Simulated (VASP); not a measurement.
# C in VASP: single point with LDA

Aim: the single point of C with LDA.

Everything below comes from runs of VASP 6.6.1. Logs are shortened: lines on timing, memory, paths and dates and some standing lists are left out, and cuts for length are marked.

### Step 1. The cell of the first run

The cell holds a slab with vacuum, 4 atoms: a = 2.460 Å, b = 2.460 Å, c = 17.350 Å, α = 90.00°, β = 90.00°, γ = 120.00°.

### Step 2. Single point, LDA

The input, INCAR:

```
SYSTEM = C
PREC = Accurate ; ENCUT = 600
EDIFF = 1E-6 ; ISMEAR = 0
SIGMA = 0.1 ; LREAL = .FALSE.
LASPH = .TRUE. ; NELM = 120
ALGO = Normal ; ISIF = 2
LWAVE = .FALSE. ; LCHARG = .TRUE.
LELF = .TRUE. ; LVHAR = .TRUE.
NBANDS = 16 ; GGA_COMPAT = .FALSE.
```

The input, KPOINTS:

```
regular mesh
0
G
  24 24 1
  0 0 0
```

The input, POSCAR:

```
C
1.0
    2.4600000000      0.0000000000      0.0000000000
   -1.2300000000      2.1304224933      0.0000000000
    0.0000000000      0.0000000000     17.3500000000
C
4
Direct
    0.3333333333      0.6666666667      0.4034582133
    0.6666666667      0.3333333333      0.4034582133
    0.3333333333      0.6666666667      0.5965417867
    0.0000000000      0.0000000000      0.5965417867
```

Potentials or basis: VASP PAW LDA potentials, release 64 (C).

On the command line:

```
cat potpaw_LDA.64/C/POTCAR > POTCAR
mpirun -np 1 vasp_std > vasp.out
```

OUTCAR:

```text
SYSTEM = C
   PREC = Accurate
   ENCUT = 600
   EDIFF = 1E-6
   ISMEAR = 0
   LREAL = .FALSE.
   LASPH = .TRUE.
   NELM = 120
   ISIF = 2

 ion  position               nearest neighbor table
   1  0.333  0.667  0.403-   2 1.42   2 1.42   2 1.42
   2  0.667  0.333  0.403-   1 1.42   1 1.42   1 1.42
   3  0.333  0.667  0.597-   4 1.42   4 1.42   4 1.42
   4  0.000  0.000  0.597-   3 1.42   3 1.42   3 1.42

  LATTYP: Found a hexagonal cell.
 ALAT       =     2.4600000000
 C/A-ratio  =     7.0528455285

  Lattice vectors:

 A1 = (   2.4600000000,   0.0000000000,   0.0000000000)
 A2 = (  -1.2300000000,   2.1304224933,   0.0000000000)
 A3 = (   0.0000000000,   0.0000000000,  17.3500000000)

Analysis of symmetry for initial positions (statically):
=====================================================================
 Subroutine PRICEL returns:
 Original cell was already a primitive cell.

 Routine SETGRP: Setting up the symmetry group for a
 hexagonal supercell.

 Subroutine GETGRP returns: Found 12 space group operations
 (whereof  6 operations were pure point group operations)
 out of a pool of 24 trial point group operations.

The static configuration has the point symmetry C_3v.
 The point group associated with its full space group is D_3d.

Analysis of symmetry for dynamics (positions and initial velocities):
=====================================================================
 Subroutine PRICEL returns:
 Original cell was already a primitive cell.

 Routine SETGRP: Setting up the symmetry group for a
 hexagonal supercell.

 Subroutine GETGRP returns: Found 12 space group operations
 (whereof  6 operations were pure point group operations)
 out of a pool of 24 trial point group operations.

The dynamic configuration has the point symmetry C_3v.
 The point group associated with its full space group is D_3d.

 Subroutine INISYM returns: Found 12 space group operations
 (whereof  6 operations are pure point group operations),
 and found     1 'primitive' translations

----------------------------------------------------------------------------------------

                                     Primitive cell

  volume of cell :      90.9286

  direct lattice vectors                    reciprocal lattice vectors
     2.460000000  0.000000000  0.000000000     0.406504065  0.234695231  0.000000000
    -1.230000000  2.130422493  0.000000000     0.000000000  0.469390463  0.000000000
     0.000000000  0.000000000 17.350000000     0.000000000  0.000000000  0.057636888

  length of vectors
     2.460000000  2.460000000 17.350000000     0.469390463  0.469390463  0.057636888

  position of ions in fractional coordinates (direct lattice)
     0.333333333  0.666666667  0.403458213
     0.666666667  0.333333333  0.403458213
     0.333333333  0.666666667  0.596541787
     0.000000000  0.000000000  0.596541787

  ion indices of the primitive-cell ions
   primitive index   ion index
                 1           1
                 2           2
                 3           3
                 4           4

----------------------------------------------------------------------------------------

 KPOINTS: regular mesh

Automatic generation of k-mesh.
 Grid dimensions read from file:
 generate k-points for:   24   24    1

 Generating k-lattice:

  Cartesian coordinates                     Fractional coordinates (reciprocal lattice)
     0.016937669  0.009778968  0.000000000     0.041666667  0.000000000  0.000000000
     0.000000000  0.019557936  0.000000000     0.000000000  0.041666667  0.000000000
     0.000000000  0.000000000  0.057636888     0.000000000  0.000000000  1.000000000

  Length of vectors
     0.019557936  0.019557936  0.057636888

  Shift w.r.t. Gamma in fractional coordinates (k-lattice)
     0.000000000  0.000000000  0.000000000

 Subroutine IBZKPT returns following result:
 ===========================================

 Found     61 irreducible k-points:

 Following reciprocal coordinates:
            Coordinates               Weight
  0.000000  0.000000  0.000000      1.000000
  0.041667  0.000000  0.000000      6.000000
  0.083333  0.000000  0.000000      6.000000
  0.125000  0.000000  0.000000      6.000000
  0.166667  0.000000  0.000000      6.000000
  0.208333  0.000000  0.000000      6.000000
[... 16 lines left out ...]
  0.416667  0.041667  0.000000     12.000000
  0.458333  0.041667  0.000000     12.000000
 [... further k-points ...]
   k-points           NKPTS =     61   k-points in BZ     NKDIM =     61   number of bands    NBANDS=     16
   number of dos      NEDOS =    301   number of ions     NIONS =      4
   total plane-waves  NPLWV =  56000
   dimension x,y,z NGX =    20 NGY =   20 NGZ =  140
   dimension x,y,z NGXF=    40 NGYF=   40 NGZF=  280
   ions per type =               4
   NGX,Y,Z   is equivalent  to a cutoff of  13.52, 13.52, 13.41 a.u.
   NGXF,Y,Z  is equivalent  to a cutoff of  27.03, 27.03, 26.83 a.u.
 SYSTEM =  C
   PREC   = accura    normal or accurate (medium, high low for compatibility)
   ISTART =      0    job   : 0-new  1-cont  2-samecut
   ICHARG =      2    charge: 1-file 2-atom 10-const
   ISPIN  =      1    spin polarized calculation?
   LNONCOLLINEAR =      F non collinear calculations
   LSORBIT =      F    spin-orbit coupling
   LASPH  =      T    aspherical Exc in radial PAW
   ENCUT  =  600.0 eV  44.10 Ry    6.64 a.u.   4.91  4.91 34.65*2*pi/ulx,y,z
   NELM   =    120;   NELMIN=  2; NELMDL= -5     # of ELM steps
   EDIFF  = 0.1E-05   stopping-criterion for ELM
   LREAL  =      F    real-space projection
   EDIFFG = 0.1E-04   stopping-criterion for IOM
   NSW    =      0    number of steps for IOM
   IBRION =     -1    ionic relax: 0-MD 1-quasi-New 2-CG
   NFREE  =      0    steps in history (QN), initial steepest desc. (CG)
   ISIF   =      2    stress and relaxation
   ISYM   =      2    0-nonsym 1-usesym 2-fastsym
   POTIM  = 0.5000    time-step for ionic-motion
   TEBEG  =    0.0;   TEEND  =   0.0 temperature during run
   PSTRESS=    0.0 pullay stress
   NELECT =      16.0000    total number of electrons
   NUPDOWN=      -1.0000    fix difference up-down
   EMIN   =  10.00;   EMAX   =-10.00  energy-range for DOS
   EFERMI =   0.00;   METHOD = LEGACY
   ISMEAR =     0;   SIGMA  =   0.10  broadening in eV -4-tet -1-fermi 0-gaus
   EFERMI_NEDOS =   21; number of points for ismear=-14 and -15
   IALGO  =     38    algorithm
   IMIX   =      4    mixing-type and parameters
     AMIX     =   0.40;   BMIX     =  1.00
     AMIX_MAG =   1.60;   BMIX_MAG =  1.00
  volume/ion in A,a.u.               =      22.73       153.40
  Fermi-wavevector in a.u.,A,eV,Ry     =   0.917377  1.733592 11.450409  0.841581
  Thomas-Fermi vector in A             =   2.042339
   LORBIT       =      0    0 simple, 1 ext, 2 COOP (PROOUT), +10 PAW based schemes
   GGA     = CA    functional components
   LHFCALC =     F    Hartree Fock is set to
   AEXX    =    0.0000 exact exchange contribution
   IVDW    =     0    specifies the selected vdW correction
   LEPSILON=     F    determine dielectric tensor
   LRPA    =     F    only Hartree local field effects (RPA)
 non-spin polarized calculation
 Gauss-broadening in eV      SIGMA  =   0.10
  energy-cutoff  :      600.00
  volume of cell :       90.93
 maximum number of plane-waves:      3095
 NGX is ok and might be reduce to    20

 number of electron      16.0000000 magnetization

 Free energy of the ion-electron system (eV)
  ---------------------------------------------------
  ext. energy  EPLUGINS =         0.00000000
  ---------------------------------------------------
  free energy    TOTEN  =       -40.40672640 eV

  energy without entropy =      -40.40633460  energy(sigma->0) =      -40.40653050

 E-fermi :  -1.0137     XC(G=0):  -4.6154

 val. band max:       -1.0136980970   @ k =   0.3333   0.3333   0.0000
 cond. band min:      -1.0136935334   @ k =   0.3333   0.3333   0.0000
 fundamental gap:      0.0000045636
 Fermi energy:        -1.0136957673

 k-point     1 :       0.0000    0.0000    0.0000
  band No.  band energies     occupation
      1     -20.4298      2.00000
      2     -20.2677      2.00000
      3      -9.1923      2.00000
      4      -8.1656      2.00000
      5      -4.0289      2.00000
      6      -4.0289      2.00000
[... 8 lines left out ...]
     15       7.3013      0.00000
     16       7.3283      0.00000

 k-point     2 :       0.0417    0.0000    0.0000
  band No.  band energies     occupation
      1     -20.3886      2.00000
      2     -20.2269      2.00000
      3      -9.1421      2.00000
      4      -8.1170      2.00000
      5      -4.1951      2.00000
      6      -4.1834      2.00000
[... 8 lines left out ...]
     15       7.3557      0.00000
     16       7.4803      0.00000

 k-point     3 :       0.0833    0.0000    0.0000
  band No.  band energies     occupation
      1     -20.2652      2.00000
      2     -20.1047      2.00000
      3      -8.9919      2.00000
      4      -7.9718      2.00000
      5      -4.6690      2.00000
      6      -4.6517      2.00000
[... 8 lines left out ...]
     15       7.4132      0.00000
     16       7.9974      0.00000

 k-point     4 :       0.1250    0.0000    0.0000
  band No.  band energies     occupation
      1     -20.0599      2.00000
      2     -19.9014      2.00000
      3      -8.7425      2.00000
      4      -7.7309      2.00000
      5      -5.3897      2.00000
      6      -5.3649      2.00000
[... 8 lines left out ...]
     15       7.4511      0.00000
     16       8.8496      0.00000
[... 324 lines left out ...]
 k-point    22 :       0.3750    0.0417    0.0000
  band No.  band energies     occupation
      1     -16.7746      2.00000
      2     -16.6491      2.00000
      3     -12.1395      2.00000
      4     -12.0562      2.00000
      5      -7.3125      2.00000
      6      -7.2827      2.00000
[... 8 lines left out ...]
     15       9.0591      0.00000
     16      10.2827      0.00000

 k-point    23 :       0.4167    0.0417    0.0000
  band No.  band energies     occupation
      1     -16.0129      2.00000
      2     -15.8967      2.00000
      3     -13.1351      2.00000
      4     -13.0456      2.00000
      5      -7.4748      2.00000
      6      -7.4445      2.00000
[... 8 lines left out ...]
     15      10.1402      0.00000
     16      11.1575      0.00000

 k-point    24 :       0.4583    0.0417    0.0000
  band No.  band energies     occupation
      1     -15.2570      2.00000
      2     -15.1645      2.00000
      3     -13.9931      2.00000
      4     -13.9143      2.00000
      5      -7.5568      2.00000
      6      -7.5262      2.00000
[... 8 lines left out ...]
     15      10.8126      0.00000
     16      11.2046      0.00000

 [... further k-points ...]

------------------------ aborting loop because EDIFF is reached ----------------------------------------

  FORCE on cell =-STRESS in cart. coord.  units (eV):
  Direction    XX          YY          ZZ          XY          YZ          ZX
  --------------------------------------------------------------------------------------
  -------------------------------------------------------------------------------------
  Total       -1.5693632     -1.5693632     -0.1104184     -0.0000000      0.0000000      0.0000000
  in kB      -27.6524570    -27.6524570     -1.9455925     -0.0000000      0.0000000      0.0000000
  external PRESSURE =     -19.0835022 kB  Pullay stress =       0.0000000 kB

 VOLUME and BASIS-vectors are now :
 -----------------------------------------------------------------------------
  energy-cutoff  :      600.00
  volume of cell :       90.93
      direct lattice vectors                 reciprocal lattice vectors
     2.460000000  0.000000000  0.000000000     0.406504065  0.234695231  0.000000000
    -1.230000000  2.130422493  0.000000000     0.000000000  0.469390463  0.000000000
     0.000000000  0.000000000 17.350000000     0.000000000  0.000000000  0.057636888

 POSITION                                       TOTAL-FORCE (eV/Angst)
 -----------------------------------------------------------------------------------
     -0.00000      1.42028      7.00000         0.000000      0.000000      0.012824
      1.23000      0.71014      7.00000         0.000000      0.000000     -0.005516
     -0.00000      1.42028     10.35000        -0.000000     -0.000000     -0.012824
      0.00000      0.00000     10.35000        -0.000000      0.000000      0.005516
 -----------------------------------------------------------------------------------
    total drift:                                0.000001     -0.000001      0.000011

  FREE ENERGIE OF THE ION-ELECTRON SYSTEM (eV)
  ---------------------------------------------------
  free  energy   TOTEN  =       -40.4067263973 eV

  energy  without entropy=      -40.4063345968  energy(sigma->0) =      -40.40653050
```

Wall time 1.7 min (1 thread of Intel Xeon Platinum 8259CL at 2.50GHz (Skylake/Cascade Lake), shared host); peak memory 0.22 GiB.

What came out:

| Item | Value |
| --- | --- |
| Free energy | -40.4067 eV |
| Largest force | 0.013 eV/Å |
| Band gap on the k mesh | zero (filled and empty bands touch) |

Forces on the atoms (eV/Å):
```
C    0.000  0.000  0.013
C    0.000  0.000 -0.006
C    0.000  0.000 -0.013
C    0.000  0.000  0.006
```

Levels at points of the mesh, in eV from the Fermi level:
```tsv
k point	band 5	band 6	band 7	band 8	band 9	band 10	band 11	band 12
(0.00, 0.00, 0.00)	-3.02	-3.02	-3.01	-3.01	3.49	4.09	4.98	6.74
(0.50, 0.00, 0.00)	-6.42	-6.39	-2.57	-2.20	1.48	1.86	7.43	7.64
```

Caveat: there is no dipole correction, which matters where the two faces differ.
